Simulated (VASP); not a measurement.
# TiCo3H (Pm-3m) in VASP: notebook

TiCo3H is run at these levels: r2SCAN; tasks: single point.

Program: VASP 6.6.1. These are calculated values, not measurements. Logs are shortened: lines on timing, memory, paths and dates and some standing lists are left out, and cuts for length are marked.

### Step 1. The cell of the first run

It takes space group Pm-3m (No. 221, cubic). Conventional cell: a = 3.586 Å, b = 3.586 Å, c = 3.586 Å, α = 90.00°, β = 90.00°, γ = 90.00°. Within 3.3 Å of Ti (site symmetry m-3m) lie 12 Co at 2.54 Å and 8 H at 3.11 Å. Within 2.4 Å of Co (site symmetry 4/mmm) lie 2 H at 1.79 Å. Within 2.4 Å of H (site symmetry m-3m) lie 6 Co at 1.79 Å.

### Step 2. Single point, r2SCAN, collinear spin, ferrimagnetic start

The input, POSCAR:

```
TiCo3H
1.0
    3.5859000709      0.0000000000      0.0000000000
    0.0000000000      3.5859000709      0.0000000000
    0.0000000000      0.0000000000      3.5859000709
Ti Co H
1 3 1
Direct
    0.0000000000      0.0000000000      0.0000000000
    0.0000000000      0.5000000000      0.5000000000
    0.5000000000      1.0000000000      0.5000000000
    0.5000000000      0.5000000000      1.0000000000
    0.5000000000      0.5000000000      0.5000000000
```

The input, INCAR.step1:

```
SYSTEM = TiCo3H
PREC = Accurate
ENCUT = 520
ISMEAR = 0
SIGMA = 0.1
LREAL = .False.
LASPH = .True.
NELM = 150
ISPIN = 2
MAGMOM = -0.71 1.45 1.45 1.45 0
LMAXMIX = 4
NBANDS = 32
GGA = PE
ALGO = Normal
EDIFF = 1E-4
LWAVE = .True.
LCHARG = .False.
```

The input, INCAR.step2:

```
SYSTEM = TiCo3H
PREC = Accurate
ENCUT = 520
EDIFF = 1E-6
ISMEAR = 0
SIGMA = 0.1
LREAL = .False.
LASPH = .True.
NELM = 150
ALGO = Normal
ISIF = 2
LWAVE = .False.
LCHARG = .True.
ISPIN = 2
MAGMOM = -0.71 1.45 1.45 1.45 0
LORBIT = 11
LMAXMIX = 4
METAGGA = R2SCAN
LMIXTAU = .True.
LELF = .True.
LVHAR = .True.
NBANDS = 32
ISTART = 1
```

The input, KPOINTS:

```
Automatic mesh
0
Gamma
  6 6 6
  0 0 0
```

Potentials or basis: VASP PAW PBE potentials, release 64 (Ti_sv, Co, H).

Run with:

```
$ cat potpaw_PBE.64/Ti_sv/POTCAR potpaw_PBE.64/Co/POTCAR potpaw_PBE.64/H/POTCAR > POTCAR
$ cp INCAR.step1 INCAR
$ mpirun -np 1 vasp_std > vasp.out
$ cp INCAR.step2 INCAR
$ mpirun -np 1 vasp_std > vasp.out
```

OUTCAR:

```text
SYSTEM = TiCo3H
   PREC = Accurate
   ENCUT = 520
   EDIFF = 1E-6
   ISMEAR = 0
   LREAL = .False.
   LASPH = .True.
   NELM = 150
   ISIF = 2
   ISPIN = 2
   LORBIT = 11
   METAGGA = R2SCAN
   ISTART = 1

 ion  position               nearest neighbor table
   1  0.000  0.000  0.000-   2 2.54   3 2.54   4 2.54   2 2.54   3 2.54   2 2.54   4 2.54   2 2.54
                             3 2.54   4 2.54   3 2.54   4 2.54
   2  0.000  0.500  0.500-   5 1.79   5 1.79   4 2.54   1 2.54   1 2.54   4 2.54   1 2.54   3 2.54
                             1 2.54   3 2.54   4 2.54   3 2.54   4 2.54   3 2.54
   3  0.500  0.000  0.500-   5 1.79   5 1.79   4 2.54   1 2.54   1 2.54   4 2.54   2 2.54   4 2.54
                             2 2.54   4 2.54   1 2.54   2 2.54   1 2.54   2 2.54
   4  0.500  0.500  0.000-   5 1.79   5 1.79   3 2.54   1 2.54   2 2.54   3 2.54   2 2.54   1 2.54
                             3 2.54   3 2.54   1 2.54   2 2.54   2 2.54   1 2.54
   5  0.500  0.500  0.500-   2 1.79   3 1.79   4 1.79   4 1.79   3 1.79   2 1.79

  LATTYP: Found a simple cubic cell.
 ALAT       =     3.5859000709

  Lattice vectors:

 A1 = (   3.5859000709,   0.0000000000,   0.0000000000)
 A2 = (   0.0000000000,   3.5859000709,   0.0000000000)
 A3 = (   0.0000000000,   0.0000000000,   3.5859000709)

Analysis of symmetry for initial positions (statically):
=====================================================================
 Subroutine PRICEL returns:
 Original cell was already a primitive cell.

 Routine SETGRP: Setting up the symmetry group for a
 simple cubic supercell.

 Subroutine GETGRP returns: Found 48 space group operations
 (whereof 48 operations were pure point group operations)
 out of a pool of 48 trial point group operations.

The static configuration has the point symmetry O_h .

Analysis of symmetry for dynamics (positions and initial velocities):
=====================================================================
 Subroutine PRICEL returns:
 Original cell was already a primitive cell.

 Routine SETGRP: Setting up the symmetry group for a
 simple cubic supercell.

 Subroutine GETGRP returns: Found 48 space group operations
 (whereof 48 operations were pure point group operations)
 out of a pool of 48 trial point group operations.

The dynamic configuration has the point symmetry O_h .

Analysis of structural, dynamic, and magnetic symmetry:
=====================================================================
 Subroutine PRICEL returns:
 Original cell was already a primitive cell.

 Routine SETGRP: Setting up the symmetry group for a
 simple cubic supercell.

 Subroutine GETGRP returns: Found 48 space group operations
 (whereof 48 operations were pure point group operations)
 out of a pool of 48 trial point group operations.

The overall configuration has the point symmetry O_h .

 Subroutine INISYM returns: Found 48 space group operations
 (whereof 48 operations are pure point group operations),
 and found     1 'primitive' translations

----------------------------------------------------------------------------------------

                                     Primitive cell

  volume of cell :      46.1099

  direct lattice vectors                    reciprocal lattice vectors
     3.585900071  0.000000000  0.000000000     0.278870013  0.000000000  0.000000000
     0.000000000  3.585900071  0.000000000     0.000000000  0.278870013  0.000000000
     0.000000000  0.000000000  3.585900071     0.000000000  0.000000000  0.278870013

  length of vectors
     3.585900071  3.585900071  3.585900071     0.278870013  0.278870013  0.278870013

  position of ions in fractional coordinates (direct lattice)
     0.000000000  0.000000000  0.000000000
     0.000000000  0.500000000  0.500000000
     0.500000000  0.000000000  0.500000000
     0.500000000  0.500000000  0.000000000
     0.500000000  0.500000000  0.500000000

  ion indices of the primitive-cell ions
   primitive index   ion index
                 1           1
                 2           2
                 3           3
                 4           4
                 5           5

----------------------------------------------------------------------------------------

 KPOINTS: Automatic mesh

Automatic generation of k-mesh.
 Grid dimensions read from file:
 generate k-points for:    6    6    6

 Generating k-lattice:

  Cartesian coordinates                     Fractional coordinates (reciprocal lattice)
     0.046478336  0.000000000  0.000000000     0.166666667  0.000000000  0.000000000
     0.000000000  0.046478336  0.000000000     0.000000000  0.166666667  0.000000000
     0.000000000  0.000000000  0.046478336     0.000000000  0.000000000  0.166666667

  Length of vectors
     0.046478336  0.046478336  0.046478336

  Shift w.r.t. Gamma in fractional coordinates (k-lattice)
     0.000000000  0.000000000  0.000000000

 Subroutine IBZKPT returns following result:
 ===========================================

 Found     20 irreducible k-points:

 Following reciprocal coordinates:
            Coordinates               Weight
  0.000000  0.000000  0.000000      1.000000
  0.166667  0.000000  0.000000      6.000000
  0.333333  0.000000  0.000000      6.000000
  0.500000  0.000000  0.000000      3.000000
  0.166667  0.166667  0.000000     12.000000
  0.333333  0.166667  0.000000     24.000000
[... 12 lines left out ...]
  0.500000  0.500000  0.333333      6.000000
  0.500000  0.500000  0.500000      1.000000
   k-points           NKPTS =     20   k-points in BZ     NKDIM =     20   number of bands    NBANDS=     32
   number of dos      NEDOS =    301   number of ions     NIONS =      5
   total plane-waves  NPLWV =  21952
   dimension x,y,z NGX =    28 NGY =   28 NGZ =   28
   dimension x,y,z NGXF=    56 NGYF=   56 NGZF=   56
   ions per type =               1   3   1
   NGX,Y,Z   is equivalent  to a cutoff of  12.98, 12.98, 12.98 a.u.
   NGXF,Y,Z  is equivalent  to a cutoff of  25.96, 25.96, 25.96 a.u.
 SYSTEM =  TiCo3H
   PREC   = accura    normal or accurate (medium, high low for compatibility)
   ISTART =      1    job   : 0-new  1-cont  2-samecut
   ICHARG =      0    charge: 1-file 2-atom 10-const
   ISPIN  =      2    spin polarized calculation?
   LNONCOLLINEAR =      F non collinear calculations
   LSORBIT =      F    spin-orbit coupling
   LASPH  =      T    aspherical Exc in radial PAW
   ENCUT  =  520.0 eV  38.22 Ry    6.18 a.u.   6.67  6.67  6.67*2*pi/ulx,y,z
   NELM   =    150;   NELMIN=  2; NELMDL=  0     # of ELM steps
   EDIFF  = 0.1E-05   stopping-criterion for ELM
   LREAL  =      F    real-space projection
   EDIFFG = 0.1E-04   stopping-criterion for IOM
   NSW    =      0    number of steps for IOM
   IBRION =     -1    ionic relax: 0-MD 1-quasi-New 2-CG
   NFREE  =      0    steps in history (QN), initial steepest desc. (CG)
   ISIF   =      2    stress and relaxation
   ISYM   =      2    0-nonsym 1-usesym 2-fastsym
   POTIM  = 0.5000    time-step for ionic-motion
   TEBEG  =    0.0;   TEEND  =   0.0 temperature during run
   PSTRESS=    0.0 pullay stress
   NELECT =      40.0000    total number of electrons
   NUPDOWN=      -1.0000    fix difference up-down
   EMIN   =  10.00;   EMAX   =-10.00  energy-range for DOS
   EFERMI =   0.00;   METHOD = LEGACY
   ISMEAR =     0;   SIGMA  =   0.10  broadening in eV -4-tet -1-fermi 0-gaus
   EFERMI_NEDOS =   21; number of points for ismear=-14 and -15
   IALGO  =     38    algorithm
   IMIX   =      4    mixing-type and parameters
     AMIX     =   0.40;   BMIX     =  1.00
     AMIX_MAG =   1.60;   BMIX_MAG =  1.00
  volume/ion in A,a.u.               =       9.22        62.23
  Fermi-wavevector in a.u.,A,eV,Ry     =   1.561337  2.950499 33.167917  2.437773
  Thomas-Fermi vector in A             =   2.664417
   LORBIT       =     11    0 simple, 1 ext, 2 COOP (PROOUT), +10 PAW based schemes
   METAGGA = R2SCAN    functional components
   LHFCALC =     F    Hartree Fock is set to
   AEXX    =    0.0000 exact exchange contribution
   IVDW    =     0    specifies the selected vdW correction
   LEPSILON=     F    determine dielectric tensor
   LRPA    =     F    only Hartree local field effects (RPA)
 spin polarized calculation
 Gauss-broadening in eV      SIGMA  =   0.10
  energy-cutoff  :      520.00
  volume of cell :       46.11
 maximum number of plane-waves:      1261
 NGX is ok and might be reduce to    28

 number of electron      40.0000046 magnetization       0.0260636

 Free energy of the ion-electron system (eV)
  ---------------------------------------------------
  ext. energy  EPLUGINS =         0.00000000
  ---------------------------------------------------
  free energy    TOTEN  =       -56.77151328 eV

  energy without entropy =      -56.75952448  energy(sigma->0) =      -56.76551888

 E-fermi :  10.7327     XC(G=0): -14.6092

 val. band max:       10.7157024442   @ k =   0.5000   0.3333   0.1667
 cond. band min:      10.7419123437   @ k =   0.5000   0.3333   0.1667
 fundamental gap:      0.0262098995
 Fermi energy:        10.7327418882

 spin component 1

 k-point     1 :       0.0000    0.0000    0.0000
  band No.  band energies     occupation
      1     -48.4141      1.00000
      2     -23.6194      1.00000
      3     -23.6194      1.00000
      4     -23.6194      1.00000
      5      -0.3700      1.00000
      6       4.6257      1.00000
[... 24 lines left out ...]
     31      22.2413      0.00000
     32      24.8119      0.00000

 k-point     2 :       0.1667    0.0000    0.0000
  band No.  band energies     occupation
      1     -48.4130      1.00000
      2     -23.6358      1.00000
      3     -23.6200      1.00000
      4     -23.6200      1.00000
      5      -0.0784      1.00000
      6       4.8064      1.00000
[... 24 lines left out ...]
     31      23.2278      0.00000
     32      24.2029      0.00000
[... 593 lines left out ...]
     31      19.2654      0.00000
     32      21.1087      0.00000

 k-point    20 :       0.5000    0.5000    0.5000
  band No.  band energies     occupation
      1     -48.4049      1.00000
      2     -23.6607      1.00000
      3     -23.6607      1.00000
      4     -23.6607      1.00000
      5       3.8632      1.00000
      6       5.7572      1.00000
[... 24 lines left out ...]
     31      18.6712      0.00000
     32      20.4116      0.00000
 Fermi energy:        10.7327418882

 spin component 2

 k-point     1 :       0.0000    0.0000    0.0000
  band No.  band energies     occupation
      1     -48.4234      1.00000
      2     -23.6288      1.00000
      3     -23.6288      1.00000
      4     -23.6288      1.00000
      5      -0.3743      1.00000
      6       4.6246      1.00000
[... 24 lines left out ...]
     31      22.2445      0.00000
     32      24.8119      0.00000

 k-point     2 :       0.1667    0.0000    0.0000
  band No.  band energies     occupation
      1     -48.4223      1.00000
      2     -23.6451      1.00000
      3     -23.6294      1.00000
      4     -23.6294      1.00000
      5      -0.0825      1.00000
      6       4.8048      1.00000
[... 24 lines left out ...]
     31      23.2304      0.00000
     32      24.2034      0.00000
[... 593 lines left out ...]
     31      19.2667      0.00000
     32      21.1045      0.00000

 k-point    20 :       0.5000    0.5000    0.5000
  band No.  band energies     occupation
      1     -48.4142      1.00000
      2     -23.6701      1.00000
      3     -23.6701      1.00000
      4     -23.6701      1.00000
      5       3.8600      1.00000
      6       5.7611      1.00000
[... 24 lines left out ...]
     31      18.6728      0.00000
     32      20.4079      0.00000

------------------------ aborting loop because EDIFF is reached ----------------------------------------

  FORCE on cell =-STRESS in cart. coord.  units (eV):
  Direction    XX          YY          ZZ          XY          YZ          ZX
  --------------------------------------------------------------------------------------
  -------------------------------------------------------------------------------------
  Total        0.0830730      0.0830730      0.0830730      0.0000000      0.0000000     -0.0000000
  in kB        2.8865297      2.8865297      2.8865297      0.0000000      0.0000000     -0.0000000
  external PRESSURE =       2.8865297 kB  Pullay stress =       0.0000000 kB

 VOLUME and BASIS-vectors are now :
 -----------------------------------------------------------------------------
  energy-cutoff  :      520.00
  volume of cell :       46.11
      direct lattice vectors                 reciprocal lattice vectors
     3.585900071  0.000000000  0.000000000     0.278870013  0.000000000  0.000000000
     0.000000000  3.585900071  0.000000000     0.000000000  0.278870013  0.000000000
     0.000000000  0.000000000  3.585900071     0.000000000  0.000000000  0.278870013

 POSITION                                       TOTAL-FORCE (eV/Angst)
 -----------------------------------------------------------------------------------
      0.00000      0.00000      0.00000         0.000000      0.000000      0.000000
      0.00000      1.79295      1.79295         0.000000      0.000000      0.000000
      1.79295      0.00000      1.79295         0.000000      0.000000      0.000000
      1.79295      1.79295      0.00000         0.000000      0.000000      0.000000
      1.79295      1.79295      1.79295         0.000000      0.000000      0.000000
 -----------------------------------------------------------------------------------
    total drift:                                0.000000      0.000000      0.000000

  FREE ENERGIE OF THE ION-ELECTRON SYSTEM (eV)
  ---------------------------------------------------
  free  energy   TOTEN  =       -56.7715132782 eV

  energy  without entropy=      -56.7595244834  energy(sigma->0) =      -56.76551888

 total charge

# of ion       s       p       d       tot
------------------------------------------
    1        2.264   6.206   1.867  10.337
    2        0.514   0.594   7.421   8.529
    3        0.514   0.594   7.421   8.529
    4        0.514   0.594   7.421   8.529
    5        0.517   0.050   0.000   0.567
--------------------------------------------------
tot          4.322   8.039  24.130  36.490

 magnetization (x)

# of ion       s       p       d       tot
------------------------------------------
    1       -0.000  -0.001  -0.008  -0.009
    2       -0.000  -0.001   0.015   0.013
    3       -0.000  -0.001   0.015   0.013
    4       -0.000  -0.001   0.015   0.013
    5       -0.000  -0.000   0.000  -0.000
--------------------------------------------------
tot         -0.001  -0.004   0.036   0.032
```

It took 2.5 min on 1 thread of AMD EPYC 9R45 (Zen 5), shared host; peak memory 0.18 GiB.

Results:

```yaml
Free_energy: -56.7715 eV
Pressure: 0.3 GPa
Band_gap_on_the_k_mesh: zero (filled and empty bands overlap)
Net_moment: 0.03 μB per cell
Valence_electrons_inside_the_program's_atomic_spheres: Ti 10.34; Co 8.53; H 0.57
```

Caveat: the moments typed at the start vanished in this run; the PAW data sets were made with another functional, which shifts forces and pressure a little.

### Step 3. Single point, r2SCAN, collinear spin, ferrimagnetic start

This run uses another cell than the first one, of 9.44 Å³/atom.

POSCAR: that of step 2 with these lines changed.

```diff
@@ -2,5 +2,5 @@
 1.0
-    3.5859000709      0.0000000000      0.0000000000
-    0.0000000000      3.5859000709      0.0000000000
-    0.0000000000      0.0000000000      3.5859000709
+    3.6138777718      0.0000000000      0.0000000000
+    0.0000000000      3.6138777718      0.0000000000
+    0.0000000000      0.0000000000      3.6138777718
 Ti Co H
```

The input, INCAR.step1:

```
PREC     = Accurate       # precision mode
ENCUT    = 520            # plane-wave cutoff, eV
ISMEAR   = 0              # smearing method
SIGMA    = 0.1            # smearing width, eV
LREAL    = F              # projectors in reciprocal space
LASPH    = T              # aspherical terms in the spheres
NELM     = 150            # most SCF steps
ISPIN    = 2              # spin polarisation
MAGMOM   = -0.58 0.98 0.98 0.98 0 # initial moments
LMAXMIX  = 4              # l up to which the mixer works
NBANDS   = 32             # bands
GGA      = PE             # functional
ALGO     = Normal         # electronic algorithm
EDIFF    = 1E-4           # SCF threshold, eV
LWAVE    = T              # write WAVECAR
LCHARG   = F              # write CHGCAR
```

The input, INCAR.step2:

```
PREC     = Accurate       # precision mode
ENCUT    = 520            # plane-wave cutoff, eV
EDIFF    = 1E-6           # SCF threshold, eV
ISMEAR   = 0              # smearing method
SIGMA    = 0.1            # smearing width, eV
LREAL    = F              # projectors in reciprocal space
LASPH    = T              # aspherical terms in the spheres
NELM     = 150            # most SCF steps
ALGO     = Normal         # electronic algorithm
ISIF     = 2              # what is computed and relaxed
LWAVE    = F              # write WAVECAR
LCHARG   = F              # write CHGCAR
ISPIN    = 2              # spin polarisation
MAGMOM   = -0.58 0.98 0.98 0.98 0 # initial moments
LORBIT   = 11             # projections on sites
LMAXMIX  = 4              # l up to which the mixer works
METAGGA  = R2SCAN         # meta-GGA
LMIXTAU  = T            
NBANDS   = 32             # bands
ISTART   = 1
```

The input, KPOINTS:

```
Automatic mesh
0
Gamma
  8 8 8
```

Potentials or basis: VASP PAW PBE potentials, release 64 (Ti_sv, Co, H).

Run with:

```
$ cat potpaw_PBE.64/Ti_sv/POTCAR potpaw_PBE.64/Co/POTCAR potpaw_PBE.64/H/POTCAR > POTCAR
$ cp INCAR.step1 INCAR
$ mpirun -np 1 vasp_std > vasp.out
$ cp INCAR.step2 INCAR
$ mpirun -np 1 vasp_std > vasp.out
```

Wall time 7.3 min (1 thread of AMD EPYC 9R45 (Zen 5), shared host); peak memory 0.21 GiB.

It converged, with:

* Free energy: -56.7393 eV
* Pressure: -4.9 GPa
* Band gap on the k mesh: zero (filled and empty bands overlap)
* Net moment: 0.00 μB per cell
* Valence electrons inside the program's atomic spheres: Ti 10.30; Co 8.48; H 0.56

Levels at points of the mesh, in eV from the Fermi level:
Spin up:
| k point | band 17 | band 18 | band 19 | band 20 | band 21 | band 22 | band 23 | band 24 |
| --- | --- | --- | --- | --- | --- | --- | --- | --- |
| (0.00, 0.00, 0.00) | 0.37 | 0.55 | 0.55 | 0.55 | 2.38 | 2.38 | 2.55 | 2.55 |
| (0.50, 0.00, 0.00) | -0.78 | -0.78 | -0.71 | -0.24 | 0.56 | 1.06 | 1.06 | 1.85 |
| (0.50, 0.50, 0.00) | -1.26 | -1.26 | -0.94 | -0.64 | -0.47 | 1.58 | 1.58 | 1.84 |
| (0.50, 0.50, 0.50) | -1.15 | 0.37 | 0.37 | 0.37 | 0.40 | 0.40 | 0.40 | 1.92 |
Spin down:
| k point | band 17 | band 18 | band 19 | band 20 | band 21 | band 22 | band 23 | band 24 |
| --- | --- | --- | --- | --- | --- | --- | --- | --- |
| (0.00, 0.00, 0.00) | 0.38 | 0.55 | 0.55 | 0.55 | 2.38 | 2.38 | 2.55 | 2.55 |
| (0.50, 0.00, 0.00) | -0.78 | -0.78 | -0.70 | -0.24 | 0.55 | 1.06 | 1.06 | 1.85 |
| (0.50, 0.50, 0.00) | -1.26 | -1.26 | -0.94 | -0.64 | -0.48 | 1.58 | 1.58 | 1.84 |
| (0.50, 0.50, 0.50) | -1.15 | 0.37 | 0.37 | 0.37 | 0.40 | 0.40 | 0.40 | 1.92 |

Caveat: the cell stands under tension; the moments typed at the start vanished in this run; the PAW data sets were made with another functional, which shifts forces and pressure a little.

The gap in the log of VASP goes by the Fermi energy; the results here count the filled bands.